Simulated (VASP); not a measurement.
# RaSe (Pm-3m) in VASP: notebook

RaSe is run at these levels: PBEsol; tasks: single point.

All numbers are computed with VASP 6.6.1; they aren't measurements. Logs are shortened: lines on timing, memory, paths and dates and some standing lists are left out, and cuts for length are marked.

## (1) The cell of the first run

Symmetry: Pm-3m, No. 221, cubic system. Conventional cell: a = 4.408 Å, b = 4.408 Å, c = 4.408 Å, α = 90.00°, β = 90.00°, γ = 90.00°. Within 5.0 Å of Ra (site symmetry m-3m) lie 8 Se at 3.82 Å and 6 Ra at 4.41 Å. Within 5.0 Å of Se (site symmetry m-3m) lie 8 Ra at 3.82 Å and 6 Se at 4.41 Å.

## (2) Single point, PBEsol

INCAR reads:

```
  PREC = Accurate
  ENCUT = 520
  EDIFF = 1E-6
  ISMEAR = 0
  SIGMA = 0.05
  LREAL = F
  LASPH = T
  NELM = 100
  ALGO = Normal
  ISIF = 2
  LWAVE = F
  LCHARG = T
  GGA = PS
  LELF = T
  LVHAR = T
  NBANDS = 15
```

KPOINTS reads:

```
regular mesh
0
Gamma
  4 4 4
```

POSCAR reads:

```
RaSe
1.0
    4.4077724879      0.0000000000      0.0000000000
    0.0000000000      4.4077724879      0.0000000000
    0.0000000000      0.0000000000      4.4077724879
Ra Se
1 1
Direct
    0.0000000000      0.0000000000      0.0000000000
    0.5000000000      0.5000000000      0.5000000000
```

Potentials or basis: VASP PAW PBE potentials, release 64 (Ra_sv, Se).

Started as:

```sh
$ cat potpaw_PBE.64/Ra_sv/POTCAR potpaw_PBE.64/Se/POTCAR > POTCAR
$ mpirun -np 1 vasp_std > vasp.out
```

OUTCAR:

```text
PREC = Accurate
   ENCUT = 520
   EDIFF = 1E-6
   ISMEAR = 0
   LREAL = F
   LASPH = T
   NELM = 100
   ISIF = 2
   GGA = PS

 ion  position               nearest neighbor table
   1  0.000  0.000  0.000-
   2  0.500  0.500  0.500-

  LATTYP: Found a simple cubic cell.
 ALAT       =     4.4077724879

  Lattice vectors:

 A1 = (   4.4077724879,   0.0000000000,   0.0000000000)
 A2 = (   0.0000000000,   4.4077724879,   0.0000000000)
 A3 = (   0.0000000000,   0.0000000000,   4.4077724879)

Analysis of symmetry for initial positions (statically):
=====================================================================
 Subroutine PRICEL returns:
 Original cell was already a primitive cell.

 Routine SETGRP: Setting up the symmetry group for a
 simple cubic supercell.

 Subroutine GETGRP returns: Found 48 space group operations
 (whereof 48 operations were pure point group operations)
 out of a pool of 48 trial point group operations.

The static configuration has the point symmetry O_h .

Analysis of symmetry for dynamics (positions and initial velocities):
=====================================================================
 Subroutine PRICEL returns:
 Original cell was already a primitive cell.

 Routine SETGRP: Setting up the symmetry group for a
 simple cubic supercell.

 Subroutine GETGRP returns: Found 48 space group operations
 (whereof 48 operations were pure point group operations)
 out of a pool of 48 trial point group operations.

The dynamic configuration has the point symmetry O_h .

 Subroutine INISYM returns: Found 48 space group operations
 (whereof 48 operations are pure point group operations),
 and found     1 'primitive' translations

----------------------------------------------------------------------------------------

                                     Primitive cell

  volume of cell :      85.6362

  direct lattice vectors                    reciprocal lattice vectors
     4.407772488  0.000000000  0.000000000     0.226871964  0.000000000  0.000000000
     0.000000000  4.407772488  0.000000000     0.000000000  0.226871964  0.000000000
     0.000000000  0.000000000  4.407772488     0.000000000  0.000000000  0.226871964

  length of vectors
     4.407772488  4.407772488  4.407772488     0.226871964  0.226871964  0.226871964

  position of ions in fractional coordinates (direct lattice)
     0.000000000  0.000000000  0.000000000
     0.500000000  0.500000000  0.500000000

  ion indices of the primitive-cell ions
   primitive index   ion index
                 1           1
                 2           2

----------------------------------------------------------------------------------------

 KPOINTS: regular mesh

Automatic generation of k-mesh.
 Grid dimensions read from file:
 generate k-points for:    4    4    4

 Generating k-lattice:

  Cartesian coordinates                     Fractional coordinates (reciprocal lattice)
     0.056717991  0.000000000  0.000000000     0.250000000  0.000000000  0.000000000
     0.000000000  0.056717991  0.000000000     0.000000000  0.250000000  0.000000000
     0.000000000  0.000000000  0.056717991     0.000000000  0.000000000  0.250000000

  Length of vectors
     0.056717991  0.056717991  0.056717991

  Shift w.r.t. Gamma in fractional coordinates (k-lattice)
     0.000000000  0.000000000  0.000000000

 Subroutine IBZKPT returns following result:
 ===========================================

 Found     10 irreducible k-points:

 Following reciprocal coordinates:
            Coordinates               Weight
  0.000000  0.000000  0.000000      1.000000
  0.250000  0.000000  0.000000      6.000000
  0.500000  0.000000  0.000000      3.000000
  0.250000  0.250000  0.000000     12.000000
  0.500000  0.250000  0.000000     12.000000
  0.500000  0.500000  0.000000      3.000000
  0.250000  0.250000  0.250000      8.000000
  0.500000  0.250000  0.250000     12.000000
  0.500000  0.500000  0.250000      6.000000
  0.500000  0.500000  0.500000      1.000000
   k-points           NKPTS =     10   k-points in BZ     NKDIM =     10   number of bands    NBANDS=     15
   number of dos      NEDOS =    301   number of ions     NIONS =      2
   total plane-waves  NPLWV =  46656
   dimension x,y,z NGX =    36 NGY =   36 NGZ =   36
   dimension x,y,z NGXF=    72 NGYF=   72 NGZF=   72
   ions per type =               1   1
   NGX,Y,Z   is equivalent  to a cutoff of  13.58, 13.58, 13.58 a.u.
   NGXF,Y,Z  is equivalent  to a cutoff of  27.16, 27.16, 27.16 a.u.
 SYSTEM =  unknown system
   PREC   = accura    normal or accurate (medium, high low for compatibility)
   ISTART =      0    job   : 0-new  1-cont  2-samecut
   ICHARG =      2    charge: 1-file 2-atom 10-const
   ISPIN  =      1    spin polarized calculation?
   LNONCOLLINEAR =      F non collinear calculations
   LSORBIT =      F    spin-orbit coupling
   LASPH  =      T    aspherical Exc in radial PAW
   ENCUT  =  520.0 eV  38.22 Ry    6.18 a.u.   8.20  8.20  8.20*2*pi/ulx,y,z
   NELM   =    100;   NELMIN=  2; NELMDL= -5     # of ELM steps
   EDIFF  = 0.1E-05   stopping-criterion for ELM
   LREAL  =      F    real-space projection
   EDIFFG = 0.1E-04   stopping-criterion for IOM
   NSW    =      0    number of steps for IOM
   IBRION =     -1    ionic relax: 0-MD 1-quasi-New 2-CG
   NFREE  =      0    steps in history (QN), initial steepest desc. (CG)
   ISIF   =      2    stress and relaxation
   ISYM   =      2    0-nonsym 1-usesym 2-fastsym
   POTIM  = 0.5000    time-step for ionic-motion
   TEBEG  =    0.0;   TEEND  =   0.0 temperature during run
   PSTRESS=    0.0 pullay stress
   NELECT =      16.0000    total number of electrons
   NUPDOWN=      -1.0000    fix difference up-down
   EMIN   =  10.00;   EMAX   =-10.00  energy-range for DOS
   EFERMI =   0.00;   METHOD = LEGACY
   ISMEAR =     0;   SIGMA  =   0.05  broadening in eV -4-tet -1-fermi 0-gaus
   EFERMI_NEDOS =   21; number of points for ismear=-14 and -15
   IALGO  =     38    algorithm
   IMIX   =      4    mixing-type and parameters
     AMIX     =   0.40;   BMIX     =  1.00
     AMIX_MAG =   1.60;   BMIX_MAG =  1.00
  volume/ion in A,a.u.               =      42.82       288.95
  Fermi-wavevector in a.u.,A,eV,Ry     =   0.935899  1.768593 11.917438  0.875907
  Thomas-Fermi vector in A             =   2.062854
   LORBIT       =      0    0 simple, 1 ext, 2 COOP (PROOUT), +10 PAW based schemes
   GGA     = PS    functional components
   LHFCALC =     F    Hartree Fock is set to
   AEXX    =    0.0000 exact exchange contribution
   IVDW    =     0    specifies the selected vdW correction
   LEPSILON=     F    determine dielectric tensor
   LRPA    =     F    only Hartree local field effects (RPA)
 non-spin polarized calculation
 Gauss-broadening in eV      SIGMA  =   0.05
  energy-cutoff  :      520.00
  volume of cell :       85.64
 maximum number of plane-waves:      2325
 NGX is ok and might be reduce to    36
   NGX = 17   NGY = 17   NGZ = 17

 number of electron      16.0000000 magnetization

 Free energy of the ion-electron system (eV)
  ---------------------------------------------------
  ext. energy  EPLUGINS =         0.00000000
  ---------------------------------------------------
  free energy    TOTEN  =        -8.48191592 eV

  energy without entropy =       -8.48191592  energy(sigma->0) =       -8.48191592

 E-fermi :   2.3140     XC(G=0):  -8.4399

 val. band max:        1.9829002563   @ k =   0.5000   0.5000   0.0000
 cond. band min:       3.0174968116   @ k =   0.0000   0.0000   0.0000
 fundamental gap:      1.0345965553
 Fermi energy:         2.3139866072

 k-point     1 :       0.0000    0.0000    0.0000
  band No.  band energies     occupation
      1     -27.8136      2.00000
      2      -9.2799      2.00000
      3      -9.2799      2.00000
      4      -9.2799      2.00000
      5      -8.9286      2.00000
      6       1.8394      2.00000
      7       1.8394      2.00000
      8       1.8394      2.00000
      9       3.0175      0.00000
     10       3.7655      0.00000
     11       3.7655      0.00000
     12       7.8789      0.00000
     13       7.8789      0.00000
     14       7.8789      0.00000
     15       9.8881      0.00000

 k-point     2 :       0.2500    0.0000    0.0000
  band No.  band energies     occupation
      1     -27.8061      2.00000
      2      -9.7685      2.00000
      3      -9.2543      2.00000
      4      -9.2543      2.00000
      5      -8.5221      2.00000
      6       0.3567      2.00000
      7       1.7057      2.00000
      8       1.7057      2.00000
      9       4.0659      0.00000
     10       4.6793      0.00000
     11       5.2436      0.00000
     12       7.7058      0.00000
     13       7.7058      0.00000
     14       8.0982      0.00000
     15       8.2688      0.00000

 k-point     3 :       0.5000    0.0000    0.0000
  band No.  band energies     occupation
      1     -27.7986      2.00000
      2     -10.0579      2.00000
      3      -9.2283      2.00000
      4      -9.2283      2.00000
      5      -8.3000      2.00000
      6      -0.4220      2.00000
      7       1.5672      2.00000
      8       1.5672      2.00000
      9       4.5005      0.00000
     10       6.5920      0.00000
     11       6.8825      0.00000
     12       7.1379      0.00000
     13       7.9691      0.00000
     14       7.9691      0.00000
     15       8.4010      0.00000
[... 91 lines left out ...]
 k-point     9 :       0.5000    0.5000    0.2500
  band No.  band energies     occupation
      1     -27.7771      2.00000
      2      -9.6353      2.00000
      3      -9.6353      2.00000
      4      -9.3982      2.00000
      5      -8.6260      2.00000
      6       0.4713      2.00000
      7       0.4713      2.00000
      8       0.8485      2.00000
      9       5.0119      0.00000
     10       6.4987      0.00000
     11       6.6361      0.00000
     12       6.6361      0.00000
     13       8.9997      0.00000
     14       8.9997      0.00000
     15       9.6946      0.00000

 k-point    10 :       0.5000    0.5000    0.5000
  band No.  band energies     occupation
      1     -27.7700      2.00000
      2      -9.5958      2.00000
      3      -9.5958      2.00000
      4      -9.5958      2.00000
      5      -8.5575      2.00000
      6       0.1420      2.00000
      7       0.1420      2.00000
      8       0.1420      2.00000
      9       7.6916      0.00000
     10       7.6916      0.00000
     11       7.6916      0.00000
     12       8.0625      0.00000
     13       8.0625      0.00000
     14       8.0625      0.00000
     15       9.8658      0.00000

------------------------ aborting loop because EDIFF is reached ----------------------------------------

  FORCE on cell =-STRESS in cart. coord.  units (eV):
  Direction    XX          YY          ZZ          XY          YZ          ZX
  --------------------------------------------------------------------------------------
  -------------------------------------------------------------------------------------
  Total       -3.3527583     -3.3527583     -3.3527583      0.0000000      0.0000000     -0.0000000
  in kB      -62.7271165    -62.7271165    -62.7271165      0.0000000      0.0000000     -0.0000000
  external PRESSURE =     -62.7271165 kB  Pullay stress =       0.0000000 kB

 VOLUME and BASIS-vectors are now :
 -----------------------------------------------------------------------------
  energy-cutoff  :      520.00
  volume of cell :       85.64
      direct lattice vectors                 reciprocal lattice vectors
     4.407772488  0.000000000  0.000000000     0.226871964  0.000000000  0.000000000
     0.000000000  4.407772488  0.000000000     0.000000000  0.226871964  0.000000000
     0.000000000  0.000000000  4.407772488     0.000000000  0.000000000  0.226871964

 POSITION                                       TOTAL-FORCE (eV/Angst)
 -----------------------------------------------------------------------------------
      0.00000      0.00000      0.00000         0.000000      0.000000      0.000000
      2.20389      2.20389      2.20389         0.000000      0.000000      0.000000
 -----------------------------------------------------------------------------------
    total drift:                                0.000000      0.000000      0.000000

  FREE ENERGIE OF THE ION-ELECTRON SYSTEM (eV)
  ---------------------------------------------------
  free  energy   TOTEN  =        -8.4819159175 eV

  energy  without entropy=       -8.4819159175  energy(sigma->0) =       -8.48191592
```

Wall time 16 s (1 thread of Intel Xeon Platinum 8488C (Sapphire Rapids), shared host); peak memory 0.2 GiB.

Results:

```
Free energy            : -8.4819 eV
Pressure               : -6.3 GPa
Band gap on the k mesh : 1.03 eV (least direct gap 1.18 eV)
```

Caveat: the cell stands under tension; the PAW data sets were made with another functional, which shifts forces and pressure a little; spin-orbit coupling is left out, which moves the levels of the heavy elements. A k mesh can miss the band edges.

(Part 1 of 2 ends here.)
